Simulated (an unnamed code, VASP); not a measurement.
## Two plane-wave programs on AlH2

File INCAR:

```
  ALGO = Normal
  EDIFF = 1E-7
  ENCUT = 520
  GGA = PE
  ISIF = 2
  ISMEAR = 0
  LASPH = True
  LCHARG = False
  LREAL = False
  LWAVE = False
  NBANDS = 10
  NELM = 100
  PREC = Accurate
  SIGMA = 0.1
```

The input KPOINTS:

```
k-points
0
Gamma
  6 6 6
```

Contents of POSCAR:

```
AlH2
1.0
    2.0347039300     -2.8705804400      0.0000000000
    2.0347039300      2.8705804400      0.0000000000
    0.0000000000      0.0000000000      2.7012850700
Al H
1 2
Direct
    0.5000000000      0.5000000000      0.5000000000
    0.8697543100      0.1302456900      0.5000000000
    0.1302456900      0.8697543100      0.5000000000
```

Input for the unnamed code:

```yaml
crystal:
  lattice:
    - [2.03470393, -2.87058044, 0.0]
    - [2.03470393, 2.87058044, 0.0]
    - [0.0, 0.0, 2.70128507]
  atoms:
    - { symbol: Al, position: [0.5, 0.5, 0.5] }
    - { symbol: H, position: [0.86975431, 0.13024569, 0.5] }
    - { symbol: H, position: [0.13024569, 0.86975431, 0.5] }
basis:
  ecutwfc: 420
kpoints:
  mp_grid: { grid: [6, 6, 6] }
hamiltonian:
  xc: pbe
scf:
  occupations: { method: gaussian, width: 0.1 }
  lower_state_search: "off"
output:
  forces: true
  stress: true
  eigenvalues: true
```

Alike in both runs: task single point; functional PBE; k mesh 6 × 6 × 6; occupations gaussian, width 0.1 eV; no spin polarisation.

|  | VASP | unnamed code |
| --- | --- | --- |
| version | VASP 6.6.1 | unnamed code |
| potentials or method | VASP PAW PBE potentials, release 64 (Al, H) | scalar-relativistic, plane waves, PAW |
| plane-wave cutoff (eV) | 520 | 420 |
| valence electrons in the cell | 5 | 5 |

VASP gave:

- gap on the k mesh at the Fermi level (eV): none
- pressure (GPa): -9.6
- traceless stress, the component that is largest in VASP (GPa): -10.23

Task: Estimate the unnamed code's values.

Result: gap on the k mesh at the Fermi level (eV): none; pressure (GPa): -9.4; traceless stress, the component that is largest in VASP (GPa): -10.22.

A gap of «none» marks a metal or a gap that the smearing closes. The functional is the same, so the differences come from potentials, cutoffs and numerics.

The k mesh is coarse, so the values compare programs but aren't converged.

Cost of the runs:

|  | unnamed code | VASP |
| --- | --- | --- |
| wall time | 1.8 s | not given |
| run on | 1 thread | 1 core |
| processor | Intel Xeon at 2.5 GHz (Skylake/Cascade Lake) | AMD EPYC 7R43 (Zen 3) |
| launch command | `dft run input.yaml --threads 1 --pin off --max-ram 2560MiB --backend cpu --events-out ev --progress --plain --runs-dir out` | `mpirun -np 1 vasp_std > vasp.out` |

Each run was timed once on a shared host, so it is rough. A run may also have computed things that aren't shown. The unnamed code was a development build.
